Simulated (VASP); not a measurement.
# Ca7F16 (a cell with a defect) in VASP: a series of runs, part 2 of 2

VASP 6.6.1. Earlier steps stand in the parts before.

**3. Single point, PBEsol**

File INCAR:

```
SYSTEM = Ca7F16
  PREC = Accurate
  ENCUT = 520
  EDIFF = 1E-6
  ISMEAR = 0
  SIGMA = 0.05
  LREAL = .False.
  LASPH = .True.
  NELM = 120
  ALGO = Normal
  ISIF = 2
  LWAVE = .False.
  LCHARG = .False.
  GGA = PS
  NBANDS = 108
  GGA_COMPAT = .False.
```

File KPOINTS:

```
Automatic mesh
0
Gamma
  2 2 2
  0 0 0
```

File POSCAR:

```
Ca7F16
1.0
    0.0000000000      5.2645000000      5.2645000000
    5.2645000000      0.0000000000      5.2645000000
    5.2645000000      5.2645000000      0.0000000000
Ca F
7 16
Direct
    0.0002304112     -0.0007125083      0.0172320258
    0.0002975591     -0.0007730079      0.4903475164
    0.0311686770      0.5099015101     -0.0189139519
   -0.0305098300      0.4886008168      0.5225656758
    0.5109321873      0.0299917371     -0.0188839396
    0.4895990123     -0.0316267452      0.5226078450
    0.5003722101      0.4991403742      0.3982544401
    0.1369881280      0.1359496628      0.1207670244
    0.3318704530      0.3307843100      0.4027398613
    0.1094189382      0.1084196030      0.6420474879
    0.3959967708      0.3948141324      0.8439901225
    0.1152112261      0.6284590180      0.1447749074
    0.3790923165      0.8642219584      0.3612353500
    0.1353215880      0.6203887359      0.6050586950
    0.3710878526      0.8842666920      0.8889064489
    0.6294116250      0.1141511065      0.1448090987
    0.8653644221      0.3780235540      0.3612153101
    0.6214562637      0.1341949853      0.6050621142
    0.8853241523      0.3701221389      0.8888952417
    0.6687663596      0.6676283598      0.0659393105
    0.8635538038      0.8625428816      0.3942129357
    0.6046654953      0.6035425017      0.6351791243
    0.8911210941      0.8900904169      0.8603356444
```

Potentials or basis: VASP PAW PBE potentials, release 64 (Ca_sv, F).

Launch:

```sh
cat potpaw_PBE.64/Ca_sv/POTCAR potpaw_PBE.64/F/POTCAR > POTCAR
mpirun -np 1 vasp_std > vasp.out
```

OUTCAR:

```text
SYSTEM = Ca7F16
   PREC = Accurate
   ENCUT = 520
   EDIFF = 1E-6
   ISMEAR = 0
   LREAL = .False.
   LASPH = .True.
   NELM = 120
   ISIF = 2
   GGA = PS

 ion  position               nearest neighbor table
   1  0.000  0.999  0.017-  16 2.25  12 2.25  19 2.25  15 2.26  10 2.29  23 2.29   8 2.30  21 2.30

   2  0.000  0.999  0.490-  21 2.25   8 2.25  23 2.26  10 2.26  17 2.30  13 2.30  14 2.30  18 2.30

   3  0.031  0.510  0.981-  20 2.22  11 2.22  12 2.25   8 2.28  14 2.30  19 2.31  23 2.31  17 2.33

   4  0.969  0.489  0.523-   9 2.22  22 2.22  19 2.25  21 2.28  17 2.30  12 2.31  10 2.31  14 2.33

   5  0.511  0.030  0.981-  20 2.22  11 2.22  16 2.25   8 2.28  18 2.30  15 2.31  23 2.31  13 2.33

   6  0.490  0.968  0.523-   9 2.22  22 2.22  15 2.25  21 2.28  13 2.30  16 2.31  10 2.31  18 2.33

   7  0.500  0.499  0.398-  20 2.15   9 2.15  18 2.31  17 2.31  14 2.31  13 2.31
   8  0.137  0.136  0.121-   2 2.25   5 2.28   3 2.28   1 2.30
   9  0.332  0.331  0.403-   7 2.15   4 2.22   6 2.22
  10  0.109  0.108  0.642-   2 2.26   1 2.29   4 2.31   6 2.31
  11  0.396  0.395  0.844-   5 2.22   3 2.22
  12  0.115  0.628  0.145-   3 2.25   1 2.25   4 2.31
  13  0.379  0.864  0.361-   6 2.30   2 2.30   7 2.31   5 2.33
  14  0.135  0.620  0.605-   3 2.30   2 2.30   7 2.31   4 2.33
  15  0.371  0.884  0.889-   6 2.25   1 2.26   5 2.31
  16  0.629  0.114  0.145-   5 2.25   1 2.25   6 2.31
  17  0.865  0.378  0.361-   4 2.30   2 2.30   7 2.31   3 2.33
  18  0.621  0.134  0.605-   5 2.30   2 2.30   7 2.31   6 2.33
  19  0.885  0.370  0.889-   4 2.25   1 2.25   3 2.31
  20  0.669  0.668  0.066-   7 2.15   5 2.22   3 2.22
  21  0.864  0.863  0.394-   2 2.25   4 2.28   6 2.28   1 2.30
  22  0.605  0.604  0.635-   4 2.22   6 2.22
  23  0.891  0.890  0.860-   2 2.26   1 2.29   5 2.31   3 2.31

  LATTYP: Found a face centered cubic cell.
 ALAT       =    10.5290000000

  Lattice vectors:

 A1 = (   0.0000000000,   5.2645000000,   5.2645000000)
 A2 = (   5.2645000000,   0.0000000000,   5.2645000000)
[... 177 lines left out ...]
   LORBIT       =      0    0 simple, 1 ext, 2 COOP (PROOUT), +10 PAW based schemes
   GGA     = PS    functional components
   LHFCALC =     F    Hartree Fock is set to
   AEXX    =    0.0000 exact exchange contribution
   IVDW    =     0    specifies the selected vdW correction
   LEPSILON=     F    determine dielectric tensor
   LRPA    =     F    only Hartree local field effects (RPA)
 non-spin polarized calculation
 Gauss-broadening in eV      SIGMA  =   0.05
  energy-cutoff  :      520.00
  volume of cell :      291.81
 maximum number of plane-waves:      7880
 NGX is ok and might be reduce to    56

 number of electron     181.9999986 magnetization

 Free energy of the ion-electron system (eV)
  ---------------------------------------------------
  ext. energy  EPLUGINS =         0.00000000
  ---------------------------------------------------
  free energy    TOTEN  =      -125.38010532 eV

  energy without entropy =     -125.33956091  energy(sigma->0) =     -125.35983311

 E-fermi :  -1.0551     XC(G=0): -10.0975

 val. band max:       -1.0700994230   @ k =   0.0000   0.0000   0.5000
 cond. band min:      -1.0461660851   @ k =   0.5000   0.0000   0.5000
 fundamental gap:      0.0239333380
 Fermi energy:        -1.0550668455

 k-point     1 :       0.0000    0.0000    0.0000
  band No.  band energies     occupation
      1     -36.8478      2.00000
      2     -36.7169      2.00000
      3     -36.4032      2.00000
      4     -36.3768      2.00000
      5     -36.3705      2.00000
      6     -36.3516      2.00000
[... 837 lines left out ...]
    102       8.5543      0.00000
    103       8.6633      0.00000
 [bands above 103 left out]

------------------------ aborting loop because EDIFF is reached ----------------------------------------

  FORCE on cell =-STRESS in cart. coord.  units (eV):
  Direction    XX          YY          ZZ          XY          YZ          ZX
  --------------------------------------------------------------------------------------
  -------------------------------------------------------------------------------------
  Total       15.1054588     15.1070897     15.8910834     -2.5770020     -0.0032243     -0.0006719
  in kB       82.9360059     82.9449603     87.2494511    -14.1489415     -0.0177031     -0.0036889
  external PRESSURE =      84.3768058 kB  Pullay stress =       0.0000000 kB

 VOLUME and BASIS-vectors are now :
 -----------------------------------------------------------------------------
  energy-cutoff  :      520.00
  volume of cell :      291.81
      direct lattice vectors                 reciprocal lattice vectors
     0.000000000  5.264500000  5.264500000    -0.094975781  0.094975781  0.094975781
     5.264500000  0.000000000  5.264500000     0.094975781 -0.094975781  0.094975781
     5.264500000  5.264500000  0.000000000     0.094975781  0.094975781 -0.094975781

 POSITION                                       TOTAL-FORCE (eV/Angst)
 -----------------------------------------------------------------------------------
      5.35147      0.09193      5.26196        -0.028189     -0.027726      0.000113
      7.84186      2.58300      5.26200         0.012039      0.012289     -0.000079
      7.84930      5.32902      2.84846         0.028603     -0.066682     -0.055906
      5.32329      7.85493      7.67612        -0.066666      0.028700      0.055030
      5.32298      7.85489      2.84769        -0.066322      0.028823     -0.054943
      7.84927      5.32876      7.67550         0.028598     -0.066470      0.055935
[... 15 lines left out ...]
      6.52125      6.52716      6.36061        -0.129533     -0.129637     -0.043048
      9.21512      9.22054      9.37719        -0.017745     -0.017496     -0.086282
 -----------------------------------------------------------------------------------
    total drift:                               -0.000602     -0.001540     -0.000576

  FREE ENERGIE OF THE ION-ELECTRON SYSTEM (eV)
  ---------------------------------------------------
  free  energy   TOTEN  =      -125.3801053170 eV

  energy  without entropy=     -125.3395609075  energy(sigma->0) =     -125.35983311
```

OSZICAR:

```text
N       E                     dE             d eps       ncg     rms          rms(c)
DAV:   1     0.221963240961E+04    0.22196E+04   -0.99832E+04  1728   0.174E+03
DAV:   2     0.676385439462E+02   -0.21520E+04   -0.21091E+04  2116   0.514E+02
DAV:   3    -0.122280455782E+03   -0.18992E+03   -0.18873E+03  1972   0.165E+02
[... 21 lines left out ...]
DAV:  25    -0.125380120203E+03   -0.58365E-04   -0.70234E-05  1936   0.202E-02    0.950E-02
DAV:  26    -0.125380099190E+03    0.21013E-04   -0.38719E-05  1448   0.994E-03    0.209E-02
DAV:  27    -0.125380107732E+03   -0.85418E-05   -0.25518E-05  1664   0.102E-02    0.428E-02
DAV:  28    -0.125380105298E+03    0.24333E-05   -0.43595E-06  1280   0.592E-03    0.194E-02
DAV:  29    -0.125380105317E+03   -0.18736E-07   -0.75538E-06  1096   0.450E-03
   1 F= -.12538011E+03 E0= -.12535983E+03  d E =-.405444E-01
```

Run time: 25 min. Hardware: 1 thread of AMD EPYC 9755, shared host; peak memory 0.47 GiB.

Results:

```
Free energy            : -125.3801 eV
Pressure               : 8.4 GPa
Largest force          : 1.163 eV/Å
Band gap on the k mesh : zero (bands 91 and 92 overlap by 0.02 eV)
```

Forces in eV/Å, atoms in the order of the input:
```
Ca  -0.028 -0.028  0.000
Ca   0.012  0.012  0.000
Ca   0.029 -0.067 -0.056
Ca  -0.067  0.029  0.055
Ca  -0.066  0.029 -0.055
Ca   0.029 -0.066  0.056
Ca   0.825  0.821  0.000
F    0.006  0.006  0.016
F   -0.124 -0.124  0.275
F   -0.018 -0.018  0.086
F   -0.129 -0.130  0.043
F   -0.009 -0.117 -0.048
F    0.018  0.008 -0.001
F    0.018  0.008  0.001
F   -0.009 -0.117  0.048
F   -0.117 -0.009 -0.048
F    0.008  0.019 -0.001
F    0.008  0.019  0.001
F   -0.118 -0.009  0.048
F   -0.125 -0.125 -0.275
F    0.005  0.006 -0.016
F   -0.130 -0.130 -0.043
F   -0.018 -0.017 -0.086
```

Stress tensor (GPa, compression positive):
```
 8.29 -1.41  0.00
-1.41  8.29  0.00
 0.00  0.00  8.72
```

Levels at points of the mesh, in eV from the Fermi level:
```csv
k point,band 89,band 90,band 91,band 92,band 93,band 94
"(0.00, 0.00, 0.00)",-0.11,-0.08,-0.02,0.17,7.75,8.35
"(0.50, 0.00, 0.00)",-0.19,-0.18,-0.04,-0.02,8.42,8.49
"(0.00, 0.50, 0.00)",-0.19,-0.18,-0.04,-0.02,8.42,8.49
"(0.00, 0.00, 0.50)",-0.21,-0.14,-0.09,-0.02,8.54,8.59
"(0.50, 0.50, 0.50)",-0.21,-0.14,-0.09,-0.02,8.54,8.59
"(0.50, 0.50, 0.00)",-0.09,-0.02,-0.02,0.05,8.58,8.69
"(0.00, 0.50, 0.50)",-0.10,-0.03,0.01,0.07,8.38,8.66
"(0.50, 0.00, 0.50)",-0.10,-0.03,0.01,0.07,8.38,8.66
```

Caveat: the k points lie up to 0.52 Å⁻¹ apart; the PAW data sets were made with another functional, which shifts forces and pressure a little.

The gap in the log of VASP goes by the Fermi energy; the results here count the filled bands.